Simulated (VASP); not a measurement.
A run of VASP 6.6.1 is set up as follows.

INCAR

```
SYSTEM = ZnB4
PREC     = Accurate       ! precision mode
ENCUT    = 500            ! plane-wave cutoff, eV
EDIFF    = 1E-6           ! SCF threshold, eV
ISMEAR   = 0              ! smearing method
SIGMA    = 0.1            ! smearing width, eV
LREAL    = .FALSE.        ! projectors in reciprocal space
LASPH    = .TRUE.         ! aspherical terms in the spheres
NELM     = 120            ! most SCF steps
ALGO     = Normal         ! electronic algorithm
ISIF     = 2              ! what is computed and relaxed
LWAVE    = .FALSE.        ! write WAVECAR
LCHARG   = .TRUE.         ! write CHGCAR
GGA      = PE             ! functional
LELF     = .TRUE.         ! ELF
LVHAR    = .TRUE.       
NBANDS   = 20             ! bands
GGA_COMPAT= .FALSE.
```

Contents of KPOINTS:

```
Automatic mesh
0
G
  6 6 6
  0 0 0
```

The input POSCAR:

```
ZnB4
1.0
   -2.2861162750      2.2861162750      2.2861162750
    2.2861162750     -2.2861162750      2.2861162750
    2.2861162750      2.2861162750     -2.2861162750
Zn B
1 4
Direct
    0.0000000000      0.0000000000      0.0000000000
    0.5000000000      0.5000000000      0.5000000000
    0.0000000000      0.0000000000      0.5000000000
    0.0000000000      0.5000000000      0.0000000000
    0.5000000000      0.0000000000      0.0000000000
```

Potentials or basis: VASP PAW PBE potentials, release 64 (Zn, B).

Command:

```sh
$ cat potpaw_PBE.64/Zn/POTCAR potpaw_PBE.64/B/POTCAR > POTCAR
$ mpirun -np 1 vasp_std > vasp.out
```

(1) Estimate the band gap on the k mesh.

(2) Estimate the pressure.

Results:

(1) zero (bands 12 and 13 overlap by 2.50 eV).

(2) 0.1 GPa.

Timing: the PBE single point behind this (5 atoms in its input) took 10 s on one MPI rank of Intel Xeon 8481C. The host was shared, so the time is rough.
